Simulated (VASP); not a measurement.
# Al (Fm-3m) in VASP: single point with PBE

Aim: the single point of Al with PBE.

Program: VASP 6.6.1. These are calculated values, not measurements. Logs are shortened: lines on timing, memory, paths and dates and some standing lists are left out, and cuts for length are marked.

## Step 1: The cell of the first run

The structure is cubic, space group Fm-3m (No. 225). The conventional cell has a = 4.041 Å, b = 4.041 Å, c = 4.041 Å, α = 90.00°, β = 90.00°, γ = 90.00°. Al (site symmetry m-3m) has 12 Al at 2.86 Å within 3.8 Å.

## Step 2: Single point, PBE

INCAR

```
PREC = Accurate
ENCUT = 500
EDIFF = 1E-6
ISMEAR = 0
SIGMA = 0.1
LREAL = False
LASPH = True
NELM = 120
ALGO = Normal
ISIF = 2
LWAVE = False
LCHARG = False
GGA = PE
NBANDS = 8
GGA_COMPAT = False
```

KPOINTS

```
regular mesh
0
Gamma
  18 18 18
```

POSCAR

```
Al
1.0
    0.0000000000      2.0205770769      2.0205770769
    2.0205770769      0.0000000000      2.0205770769
    2.0205770769      2.0205770769      0.0000000000
Al
1
Direct
    0.0000000000      0.0000000000      0.0000000000
```

Potentials or basis: VASP PAW PBE potentials, release 64 (Al).

The run is started by

```sh
$ cat potpaw_PBE.64/Al/POTCAR > POTCAR
$ mpirun -np 1 vasp_std > vasp.out
```

OUTCAR:

```text
PREC = Accurate
   ENCUT = 500
   EDIFF = 1E-6
   ISMEAR = 0
   LREAL = False
   LASPH = True
   NELM = 120
   ISIF = 2
   GGA = PE

 ion  position               nearest neighbor table
   1  0.000  0.000  0.000-

  LATTYP: Found a face centered cubic cell.
 ALAT       =     4.0411541538

  Lattice vectors:

 A1 = (   0.0000000000,   2.0205770769,   2.0205770769)
 A2 = (   2.0205770769,   0.0000000000,   2.0205770769)
 A3 = (   2.0205770769,   2.0205770769,   0.0000000000)

Analysis of symmetry for initial positions (statically):
=====================================================================
 Subroutine PRICEL returns:
 Original cell was already a primitive cell.

 Routine SETGRP: Setting up the symmetry group for a
 face centered cubic supercell.

 Subroutine GETGRP returns: Found 48 space group operations
 (whereof 48 operations were pure point group operations)
 out of a pool of 48 trial point group operations.

The static configuration has the point symmetry O_h .

Analysis of symmetry for dynamics (positions and initial velocities):
=====================================================================
 Subroutine PRICEL returns:
 Original cell was already a primitive cell.

 Routine SETGRP: Setting up the symmetry group for a
 face centered cubic supercell.

 Subroutine GETGRP returns: Found 48 space group operations
 (whereof 48 operations were pure point group operations)
 out of a pool of 48 trial point group operations.

The dynamic configuration has the point symmetry O_h .

 Subroutine INISYM returns: Found 48 space group operations
 (whereof 48 operations are pure point group operations),
 and found     1 'primitive' translations

----------------------------------------------------------------------------------------

                                     Primitive cell

  volume of cell :      16.4989

  direct lattice vectors                    reciprocal lattice vectors
     0.000000000  2.020577077  2.020577077    -0.247454059  0.247454059  0.247454059
     2.020577077  0.000000000  2.020577077     0.247454059 -0.247454059  0.247454059
     2.020577077  2.020577077  0.000000000     0.247454059  0.247454059 -0.247454059

  length of vectors
     2.857527506  2.857527506  2.857527506     0.428603003  0.428603003  0.428603003

  position of ions in fractional coordinates (direct lattice)
     0.000000000  0.000000000  0.000000000

  ion indices of the primitive-cell ions
   primitive index   ion index
                 1           1

----------------------------------------------------------------------------------------

 KPOINTS: regular mesh

Automatic generation of k-mesh.
 Grid dimensions read from file:
 generate k-points for:   18   18   18

 Generating k-lattice:

  Cartesian coordinates                     Fractional coordinates (reciprocal lattice)
    -0.013747448  0.013747448  0.013747448     0.055555556  0.000000000  0.000000000
     0.013747448 -0.013747448  0.013747448     0.000000000  0.055555556  0.000000000
     0.013747448  0.013747448 -0.013747448     0.000000000  0.000000000  0.055555556

  Length of vectors
     0.023811278  0.023811278  0.023811278

  Shift w.r.t. Gamma in fractional coordinates (k-lattice)
     0.000000000  0.000000000  0.000000000

 Subroutine IBZKPT returns following result:
 ===========================================

 Found    195 irreducible k-points:

 Following reciprocal coordinates:
            Coordinates               Weight
  0.000000  0.000000  0.000000      1.000000
  0.055556  0.000000  0.000000      8.000000
  0.111111  0.000000  0.000000      8.000000
  0.166667  0.000000  0.000000      8.000000
  0.222222  0.000000  0.000000      8.000000
  0.277778  0.000000  0.000000      8.000000
[... 16 lines left out ...]
 -0.277778  0.055556  0.000000     24.000000
 -0.222222  0.055556  0.000000     24.000000
 [... further k-points ...]
   k-points           NKPTS =    195   k-points in BZ     NKDIM =    195   number of bands    NBANDS=      8
   number of dos      NEDOS =    301   number of ions     NIONS =      1
   total plane-waves  NPLWV =  13824
   dimension x,y,z NGX =    24 NGY =   24 NGZ =   24
   dimension x,y,z NGXF=    48 NGYF=   48 NGZF=   48
   ions per type =               1
   NGX,Y,Z   is equivalent  to a cutoff of  13.96, 13.96, 13.96 a.u.
   NGXF,Y,Z  is equivalent  to a cutoff of  27.93, 27.93, 27.93 a.u.
 SYSTEM =  unknown system
   PREC   = accura    normal or accurate (medium, high low for compatibility)
   ISTART =      0    job   : 0-new  1-cont  2-samecut
   ICHARG =      2    charge: 1-file 2-atom 10-const
   ISPIN  =      1    spin polarized calculation?
   LNONCOLLINEAR =      F non collinear calculations
   LSORBIT =      F    spin-orbit coupling
   LASPH  =      T    aspherical Exc in radial PAW
   ENCUT  =  500.0 eV  36.75 Ry    6.06 a.u.   5.21  5.21  5.21*2*pi/ulx,y,z
   NELM   =    120;   NELMIN=  2; NELMDL= -5     # of ELM steps
   EDIFF  = 0.1E-05   stopping-criterion for ELM
   LREAL  =      F    real-space projection
   EDIFFG = 0.1E-04   stopping-criterion for IOM
   NSW    =      0    number of steps for IOM
   IBRION =     -1    ionic relax: 0-MD 1-quasi-New 2-CG
   NFREE  =      0    steps in history (QN), initial steepest desc. (CG)
   ISIF   =      2    stress and relaxation
   ISYM   =      2    0-nonsym 1-usesym 2-fastsym
   POTIM  = 0.5000    time-step for ionic-motion
   TEBEG  =    0.0;   TEEND  =   0.0 temperature during run
   PSTRESS=    0.0 pullay stress
   NELECT =       3.0000    total number of electrons
   NUPDOWN=      -1.0000    fix difference up-down
   EMIN   =  10.00;   EMAX   =-10.00  energy-range for DOS
   EFERMI =   0.00;   METHOD = LEGACY
   ISMEAR =     0;   SIGMA  =   0.10  broadening in eV -4-tet -1-fermi 0-gaus
   EFERMI_NEDOS =   21; number of points for ismear=-14 and -15
   IALGO  =     38    algorithm
   IMIX   =      4    mixing-type and parameters
     AMIX     =   0.40;   BMIX     =  1.00
     AMIX_MAG =   1.60;   BMIX_MAG =  1.00
  volume/ion in A,a.u.               =      16.50       111.34
  Fermi-wavevector in a.u.,A,eV,Ry     =   0.927463  1.752651 11.703558  0.860187
  Thomas-Fermi vector in A             =   2.053535
   LORBIT       =      0    0 simple, 1 ext, 2 COOP (PROOUT), +10 PAW based schemes
   GGA     = PE    functional components
   LHFCALC =     F    Hartree Fock is set to
   AEXX    =    0.0000 exact exchange contribution
   IVDW    =     0    specifies the selected vdW correction
   LEPSILON=     F    determine dielectric tensor
   LRPA    =     F    only Hartree local field effects (RPA)
 non-spin polarized calculation
 Gauss-broadening in eV      SIGMA  =   0.10
  energy-cutoff  :      500.00
  volume of cell :       16.50
 maximum number of plane-waves:       444
 NGX is ok and might be reduce to    24

 number of electron       3.0000000 magnetization

 Free energy of the ion-electron system (eV)
  ---------------------------------------------------
  ext. energy  EPLUGINS =         0.00000000
  ---------------------------------------------------
  free energy    TOTEN  =        -3.74452407 eV

  energy without entropy =       -3.74159918  energy(sigma->0) =       -3.74306163

 E-fermi :   7.9921     XC(G=0): -10.1967

 val. band max:        7.9856851680   @ k =  -0.2778   0.2778   0.0556
 cond. band min:       7.9929397337   @ k =  -0.2778   0.5000   0.2222
 fundamental gap:      0.0072545657
 Fermi energy:         7.9920936113

 k-point     1 :       0.0000    0.0000    0.0000
  band No.  band energies     occupation
      1      -3.1339      2.00000
      2      20.6206      0.00000
      3      20.6206      0.00000
      4      20.6206      0.00000
      5      22.1129      0.00000
      6      22.1129      0.00000
      7      22.1129      0.00000
      8      24.4673      0.00000

 k-point     2 :       0.0556    0.0000    0.0000
  band No.  band energies     occupation
      1      -3.0500      2.00000
      2      19.1028      0.00000
      3      20.3085      0.00000
      4      20.3085      0.00000
      5      22.5557      0.00000
      6      22.5557      0.00000
      7      22.6880      0.00000
      8      25.3503      0.00000

 k-point     3 :       0.1111    0.0000    0.0000
  band No.  band energies     occupation
      1      -2.7986      2.00000
      2      16.8801      0.00000
      3      19.7968      0.00000
      4      19.7968      0.00000
      5      22.7511      0.00000
      6      23.4290      0.00000
      7      23.4290      0.00000
      8      25.9190      0.00000

 k-point     4 :       0.1667    0.0000    0.0000
  band No.  band energies     occupation
      1      -2.3805      2.00000
      2      14.6430      0.00000
      3      19.3513      0.00000
      4      19.3513      0.00000
      5      22.5888      0.00000
      6      24.0328      0.00000
      7      24.0328      0.00000
      8      25.2745      0.00000

 k-point     5 :       0.2222    0.0000    0.0000
  band No.  band energies     occupation
      1      -1.7972      2.00000
      2      12.4819      0.00000
      3      19.0240      0.00000
      4      19.0240      0.00000
      5      22.4183      0.00000
      6      23.2609      0.00000
      7      23.2609      0.00000
      8      26.2120      0.00000
[... 177 lines left out ...]
 k-point    22 :      -0.3333    0.0556    0.0000
  band No.  band energies     occupation
      1       0.2667      2.00000
      2       7.9485      1.46218
      3      17.1066      0.00000
      4      19.9154      0.00000
      5      20.0930      0.00000
      6      21.4655      0.00000
      7      22.9962      0.00000
      8      25.8792      0.00000

 k-point    23 :      -0.2778    0.0556    0.0000
  band No.  band energies     occupation
      1      -0.6928      2.00000
      2       9.8335      0.00000
      3      17.1241      0.00000
      4      19.9952      0.00000
      5      20.8951      0.00000
      6      22.3299      0.00000
      7      22.9486      0.00000
      8      26.6697      0.00000

 k-point    24 :      -0.2222    0.0556    0.0000
  band No.  band energies     occupation
      1      -1.4927      2.00000
      2      11.8419      0.00000
      3      17.2861      0.00000
      4      20.1377      0.00000
      5      21.8834      0.00000
      6      22.9340      0.00000
      7      23.3814      0.00000
      8      25.5838      0.00000

 [... further k-points ...]

------------------------ aborting loop because EDIFF is reached ----------------------------------------

  FORCE on cell =-STRESS in cart. coord.  units (eV):
  Direction    XX          YY          ZZ          XY          YZ          ZX
  --------------------------------------------------------------------------------------
  -------------------------------------------------------------------------------------
  Total       -0.0028950     -0.0028950     -0.0028950     -0.0000000      0.0000000     -0.0000000
  in kB       -0.2811248     -0.2811248     -0.2811248     -0.0000000      0.0000000     -0.0000000
  external PRESSURE =      -0.2811248 kB  Pullay stress =       0.0000000 kB

 VOLUME and BASIS-vectors are now :
 -----------------------------------------------------------------------------
  energy-cutoff  :      500.00
  volume of cell :       16.50
      direct lattice vectors                 reciprocal lattice vectors
     0.000000000  2.020577077  2.020577077    -0.247454059  0.247454059  0.247454059
     2.020577077  0.000000000  2.020577077     0.247454059 -0.247454059  0.247454059
     2.020577077  2.020577077  0.000000000     0.247454059  0.247454059 -0.247454059

 POSITION                                       TOTAL-FORCE (eV/Angst)
 -----------------------------------------------------------------------------------
      0.00000      0.00000      0.00000        -0.000000      0.000000     -0.000000
 -----------------------------------------------------------------------------------
    total drift:                                0.000000     -0.000000     -0.000000

  FREE ENERGIE OF THE ION-ELECTRON SYSTEM (eV)
  ---------------------------------------------------
  free  energy   TOTEN  =        -3.7445240746 eV

  energy  without entropy=       -3.7415991845  energy(sigma->0) =       -3.74306163
```

Wall time 28 s (1 thread of AMD EPYC (Zen 3), shared host); peak memory 0.11 GiB.

Results:

| Quantity | Value |
| --- | --- |
| Free energy | -3.7445 eV |
| Pressure | 0.0 GPa |
| Band gap on the k mesh | zero (an odd number of electrons rules out a gap without spin polarisation) |
